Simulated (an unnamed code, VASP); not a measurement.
One calculation of TaN, two programs

```xyz
2
Lattice="0.8520 2.6778 2.6778 2.6778 0.8520 2.6778 2.6778 2.6778 0.8520" Properties=species:S:1:pos:R:3 pbc="T T T"
Ta    3.1038    3.1038    3.1038
N     0.0000    0.0000    0.0000
```

Alike in both runs: task single point; functional r2SCAN; k mesh 20 × 20 × 20; occupations gaussian, width 0.15 eV; no spin polarisation.

```csv
,VASP,unnamed code
version,VASP 6.6.1,unnamed code
potentials or method,"VASP PAW PBE potentials, release 64 (Ta_pv, N)","scalar-relativistic, plane waves, PAW"
plane-wave cutoff (eV),520,500
valence electrons in the cell,16,18
```

The unnamed code gave:

- gap on the k mesh at the Fermi level (eV): none
- pressure (GPa): 25.1
- traceless stress, the component that is largest in VASP (GPa): -64.86

Question: Estimate VASP's values.

Answer: gap on the k mesh at the Fermi level (eV): none; pressure (GPa): 27.4; traceless stress, the component that is largest in VASP (GPa): -64.63.

VASP's potentials were made for PBE, not for r2SCAN. A gap of «none» marks a metal or a gap that the smearing closes. The functional is the same, so the differences come from potentials, cutoffs and numerics. VASP's potentials hold 16 valence electrons a cell and the unnamed code's 18, so a difference there can come from the potentials and not from the codes.

Neither program's run includes spin-orbit coupling.

Time and hardware:

|  | VASP | unnamed code |
| --- | --- | --- |
| wall time | not given | 24 s |
| run on | 1 core | 1 thread |
| processor | AMD EPYC 7R43 (Zen 3) | Intel Xeon at 2.7 GHz |
| launch command | `mpirun -np 1 vasp_std > vasp.out` | `dft run input.yaml --threads 1 --pin off --max-ram 2560MiB --backend cpu --events-out ev --progress --plain --runs-dir out` |

Each time is that of a single run on a host shared with other jobs, which can slow it. A time includes anything else that the run computed. The unnamed code was a development build. These times show the scale of the cost.
